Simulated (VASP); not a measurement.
# Ga3C (Fm-3m) in VASP: relaxation of cell and atoms with PBE

Aim: the relaxation of cell and atoms of Ga3C with PBE.

All numbers are computed with VASP 6.6.1; they aren't measurements. Logs are shortened: lines on timing, memory, paths and dates and some standing lists are left out, and cuts for length are marked.

### Step 1. The cell of the first run

The structure is cubic, space group Fm-3m (No. 225). The conventional cell has a = 6.286 Å, b = 6.286 Å, c = 6.286 Å, α = 90.00°, β = 90.00°, γ = 90.00°. Ga (site symmetry m-3m) has 8 Ga at 2.72 Å and 6 C at 3.14 Å within 3.6 Å. Ga (site symmetry -43m) has 10 Ga at 2.72 to 3.14 Å and 4 C at 2.72 Å within 3.6 Å. Within 3.6 Å of C (site symmetry m-3m) lie 14 Ga at 2.72 to 3.14 Å.

### Step 2. Relaxation of cell and atoms, PBE

INCAR reads:

```
SYSTEM = Ga3C
PREC = Accurate ; ENCUT = 600
EDIFF = 1E-7 ; ISMEAR = 0
SIGMA = 0.1 ; LREAL = .False.
LASPH = .True. ; NELM = 120
ALGO = Normal ; ISIF = 3
LWAVE = .False. ; LCHARG = .False.
GGA = PE ; IBRION = 2
NSW = 100 ; EDIFFG = -0.01
GGA_COMPAT = .False. ; NELMIN = 4
```

KPOINTS reads:

```
Automatic mesh
0
Gamma
  12 12 12
  0 0 0
```

POSCAR reads:

```
Ga3C
1.0
    0.0000000000      3.1430974439      3.1430974439
    3.1430974439      0.0000000000      3.1430974439
    3.1430974439      3.1430974439      0.0000000000
Ga C
3 1
Direct
    0.5000000000      0.5000000000      0.5000000000
    0.2500000000      0.2500000000      0.2500000000
    0.7500000000      0.7500000000      0.7500000000
    0.0000000000      0.0000000000      0.0000000000
```

Potentials or basis: VASP PAW PBE potentials, release 64 (Ga_d, C).

On the command line:

```console
cat potpaw_PBE.64/Ga_d/POTCAR potpaw_PBE.64/C/POTCAR > POTCAR
mpirun -np 1 vasp_std > vasp.out
```

OUTCAR:

```text
SYSTEM = Ga3C
   PREC = Accurate
   ENCUT = 600
   EDIFF = 1E-7
   ISMEAR = 0
   LREAL = .False.
   LASPH = .True.
   NELM = 120
   ISIF = 3
   GGA = PE
   IBRION = 2
   NSW = 100
   EDIFFG = -0.01
   NELMIN = 4

 ion  position               nearest neighbor table
   1  0.500  0.500  0.500-   2 2.72   2 2.72   2 2.72   3 2.72   3 2.72   3 2.72   3 2.72   2 2.72

   2  0.250  0.250  0.250-   1 2.72   1 2.72   1 2.72   1 2.72
   3  0.750  0.750  0.750-   1 2.72   1 2.72   1 2.72   1 2.72
   4  0.000  0.000  0.000-

  LATTYP: Found a face centered cubic cell.
 ALAT       =     6.2861948878

  Lattice vectors:

 A1 = (   0.0000000000,   3.1430974439,   3.1430974439)
 A2 = (   3.1430974439,   0.0000000000,   3.1430974439)
 A3 = (   3.1430974439,   3.1430974439,   0.0000000000)

Analysis of symmetry for initial positions (statically):
=====================================================================
 Subroutine PRICEL returns:
 Original cell was already a primitive cell.

 Routine SETGRP: Setting up the symmetry group for a
 face centered cubic supercell.

 Subroutine GETGRP returns: Found 48 space group operations
 (whereof 48 operations were pure point group operations)
 out of a pool of 48 trial point group operations.

The static configuration has the point symmetry O_h .

Analysis of symmetry for dynamics (positions and initial velocities):
=====================================================================
 Subroutine PRICEL returns:
 Original cell was already a primitive cell.

 Routine SETGRP: Setting up the symmetry group for a
 face centered cubic supercell.

 Subroutine GETGRP returns: Found 48 space group operations
 (whereof 48 operations were pure point group operations)
 out of a pool of 48 trial point group operations.

The dynamic configuration has the point symmetry O_h .

 Subroutine INISYM returns: Found 48 space group operations
 (whereof 48 operations are pure point group operations),
 and found     1 'primitive' translations

----------------------------------------------------------------------------------------

                                     Primitive cell

  volume of cell :      62.1017

  direct lattice vectors                    reciprocal lattice vectors
     0.000000000  3.143097444  3.143097444    -0.159078746  0.159078746  0.159078746
     3.143097444  0.000000000  3.143097444     0.159078746 -0.159078746  0.159078746
     3.143097444  3.143097444  0.000000000     0.159078746  0.159078746 -0.159078746

  length of vectors
     4.445011033  4.445011033  4.445011033     0.275532471  0.275532471  0.275532471

  position of ions in fractional coordinates (direct lattice)
     0.500000000  0.500000000  0.500000000
     0.250000000  0.250000000  0.250000000
     0.750000000  0.750000000  0.750000000
     0.000000000  0.000000000  0.000000000

  ion indices of the primitive-cell ions
   primitive index   ion index
                 1           1
                 2           2
                 3           3
                 4           4

----------------------------------------------------------------------------------------

 KPOINTS: Automatic mesh

Automatic generation of k-mesh.
 Grid dimensions read from file:
 generate k-points for:   12   12   12

 Generating k-lattice:

  Cartesian coordinates                     Fractional coordinates (reciprocal lattice)
    -0.013256562  0.013256562  0.013256562     0.083333333  0.000000000  0.000000000
[... 61 lines left out ...]
   EDIFFG = -.1E-01   stopping-criterion for IOM
   NSW    =    100    number of steps for IOM
   IBRION =      2    ionic relax: 0-MD 1-quasi-New 2-CG
   NFREE  =      1    steps in history (QN), initial steepest desc. (CG)
   ISIF   =      3    stress and relaxation
   ISYM   =      2    0-nonsym 1-usesym 2-fastsym
   POTIM  = 0.5000    time-step for ionic-motion
   TEBEG  =    0.0;   TEEND  =   0.0 temperature during run
   PSTRESS=    0.0 pullay stress
   NELECT =      43.0000    total number of electrons
   NUPDOWN=      -1.0000    fix difference up-down
   EMIN   =  10.00;   EMAX   =-10.00  energy-range for DOS
   EFERMI =   0.00;   METHOD = LEGACY
   ISMEAR =     0;   SIGMA  =   0.10  broadening in eV -4-tet -1-fermi 0-gaus
   EFERMI_NEDOS =   21; number of points for ismear=-14 and -15
   IALGO  =     38    algorithm
   IMIX   =      4    mixing-type and parameters
     AMIX     =   0.40;   BMIX     =  1.00
     AMIX_MAG =   1.60;   BMIX_MAG =  1.00
  volume/ion in A,a.u.               =      15.53       104.77
  Fermi-wavevector in a.u.,A,eV,Ry     =   1.448315  2.736919 28.539817  2.097617
  Thomas-Fermi vector in A             =   2.566170
   LORBIT       =      0    0 simple, 1 ext, 2 COOP (PROOUT), +10 PAW based schemes
   GGA     = PE    functional components
   LHFCALC =     F    Hartree Fock is set to
   AEXX    =    0.0000 exact exchange contribution
   IVDW    =     0    specifies the selected vdW correction
   LEPSILON=     F    determine dielectric tensor
   LRPA    =     F    only Hartree local field effects (RPA)
 conjugate gradient relaxation of ions
 non-spin polarized calculation
 Gauss-broadening in eV      SIGMA  =   0.10
  energy-cutoff  :      600.00
  volume of cell :       62.10
 maximum number of plane-waves:      2120
   NGX = 17   NGY = 17   NGZ = 17

--------------------------------------- Ionic step        1  -------------------------------------------

 number of electron      43.0000004 magnetization

 Free energy of the ion-electron system (eV)
  ---------------------------------------------------
  ext. energy  EPLUGINS =         0.00000000
  ---------------------------------------------------
  free energy    TOTEN  =       -13.29370161 eV

  energy without entropy =      -13.28539446  energy(sigma->0) =      -13.28954803

------------------------ aborting loop because EDIFF is reached ----------------------------------------

  FORCE on cell =-STRESS in cart. coord.  units (eV):
  Direction    XX          YY          ZZ          XY          YZ          ZX
  --------------------------------------------------------------------------------------
  -------------------------------------------------------------------------------------
  Total        0.1686905      0.1686905      0.1686905      0.0000000      0.0000000      0.0000000
  in kB        4.3520888      4.3520888      4.3520888      0.0000000      0.0000000      0.0000000
  external PRESSURE =       4.3520888 kB  Pullay stress =       0.0000000 kB

 VOLUME and BASIS-vectors are now :
 -----------------------------------------------------------------------------
  energy-cutoff  :      600.00
  volume of cell :       62.10
      direct lattice vectors                 reciprocal lattice vectors
     0.000000000  3.143097444  3.143097444    -0.159078746  0.159078746  0.159078746
     3.143097444  0.000000000  3.143097444     0.159078746 -0.159078746  0.159078746
     3.143097444  3.143097444  0.000000000     0.159078746  0.159078746 -0.159078746

 POSITION                                       TOTAL-FORCE (eV/Angst)
 -----------------------------------------------------------------------------------
      3.14310      3.14310      3.14310        -0.000000      0.000000     -0.000000
      1.57155      1.57155      1.57155        -0.000000      0.000000     -0.000000
      4.71465      4.71465      4.71465         0.000000     -0.000000      0.000000
      0.00000      0.00000      0.00000        -0.000000      0.000000     -0.000000
 -----------------------------------------------------------------------------------
    total drift:                                0.000000      0.000000      0.000000

  FREE ENERGIE OF THE ION-ELECTRON SYSTEM (eV)
  ---------------------------------------------------
  free  energy   TOTEN  =       -13.2937016051 eV

  energy  without entropy=      -13.2853944586  energy(sigma->0) =      -13.28954803

--------------------------------------- Ionic step        2  -------------------------------------------

 number of electron      43.0000012 magnetization

 Free energy of the ion-electron system (eV)
  ---------------------------------------------------
  ext. energy  EPLUGINS =         0.00000000
  ---------------------------------------------------
  free energy    TOTEN  =       -13.29424073 eV

  energy without entropy =      -13.28598216  energy(sigma->0) =      -13.29011144

 E-fermi :   5.7718     XC(G=0): -11.3471

 val. band max:        5.7609823175   @ k =   0.3333   0.0833   0.0000
 cond. band min:       5.7854868862   @ k =  -0.2500   0.2500   0.0833
 fundamental gap:      0.0245045687
 Fermi energy:         5.7717735244

 k-point     1 :       0.0000    0.0000    0.0000
  band No.  band energies     occupation
      1      -9.3612      2.00000
      2      -9.3612      2.00000
      3      -9.3508      2.00000
      4      -9.3508      2.00000
      5      -9.3508      2.00000
      6      -9.1319      2.00000
[... 661 lines left out ...]
     24       7.6796      0.00000
     25       8.4286      0.00000

 [... further k-points ...]

------------------------ aborting loop because EDIFF is reached ----------------------------------------

  FORCE on cell =-STRESS in cart. coord.  units (eV):
  Direction    XX          YY          ZZ          XY          YZ          ZX
  --------------------------------------------------------------------------------------
  -------------------------------------------------------------------------------------
  Total        0.0074782      0.0074782      0.0074782      0.0000000      0.0000000     -0.0000000
  in kB        0.1917579      0.1917579      0.1917579      0.0000000      0.0000000     -0.0000000
  external PRESSURE =       0.1917579 kB  Pullay stress =       0.0000000 kB

 VOLUME and BASIS-vectors are now :
 -----------------------------------------------------------------------------
  energy-cutoff  :      600.00
  volume of cell :       62.48
      direct lattice vectors                 reciprocal lattice vectors
     0.000000000  3.149492138  3.149492138    -0.158755754  0.158755754  0.158755754
     3.149492138  0.000000000  3.149492138     0.158755754 -0.158755754  0.158755754
     3.149492138  3.149492138 -0.000000000     0.158755754  0.158755754 -0.158755754

 POSITION                                       TOTAL-FORCE (eV/Angst)
 -----------------------------------------------------------------------------------
      3.14949      3.14949      3.14949        -0.000000     -0.000000     -0.000000
      1.57475      1.57475      1.57475         0.000000      0.000000      0.000000
      4.72424      4.72424      4.72424        -0.000000     -0.000000     -0.000000
      3.14949      3.14949      6.29898        -0.000000     -0.000000     -0.000000
 -----------------------------------------------------------------------------------
    total drift:                                0.000000      0.000000      0.000000

  FREE ENERGIE OF THE ION-ELECTRON SYSTEM (eV)
  ---------------------------------------------------
  free  energy   TOTEN  =       -13.2942407303 eV

  energy  without entropy=      -13.2859821585  energy(sigma->0) =      -13.29011144

 reached required accuracy - stopping structural energy minimisation
```

Run time: 5.8 min. Hardware: 1 thread of Oxide Virtual Turin-like, shared host; peak memory 0.25 GiB.

What came out:

* Free energy: -13.2942 eV
* Relaxed volume: 15.62 Å³/atom
* Relaxed cell: a = 4.454 Å, b = 4.454 Å, c = 4.454 Å, α = 60.00°, β = 60.00°, γ = 60.00°
* Space group after relaxing (to 0.1 Å): Fm-3m (No. 225)
* Energy gained by relaxing: 0.1 meV/atom
* Ionic steps: 2
* Pressure after relaxing: 0.0 GPa
* Band gap on the k mesh: zero (an odd number of electrons rules out a gap without spin polarisation)

Step by step:
| step | energy change (eV) | largest force (eV/Å) | pressure (GPa) | volume (Å³) |
| --- | --- | --- | --- | --- |
| 1 | 0.0000 | 0.0000 | 0.44 | 62.10 |
| 2 | -0.0005 | 0.0000 | 0.02 | 62.48 |

Final structure:
```
Ga C
1.0
     0.00000    3.14949    3.14949
     3.14949    0.00000    3.14949
     3.14949    3.14949    0.00000
Ga C
3 1
Direct
  0.50000 0.50000 0.50000
  0.25000 0.25000 0.25000
  0.75000 0.75000 0.75000
  0.00000 0.00000 0.00000
```

Levels at points of the mesh, in eV from the Fermi level:
```tsv
k point	band 19	band 20	band 21	band 22	band 23	band 24
(0.00, 0.00, 0.00)	-1.37	-1.37	-1.05	0.45	0.45	0.45
(0.50, 0.00, 0.00)	-2.02	-2.02	-1.83	-0.86	-0.86	1.85
(0.50, 0.50, 0.00)	-4.27	-4.27	-3.97	2.13	2.54	2.54
```

The gap in the log of VASP goes by the Fermi energy; the results here count the filled bands.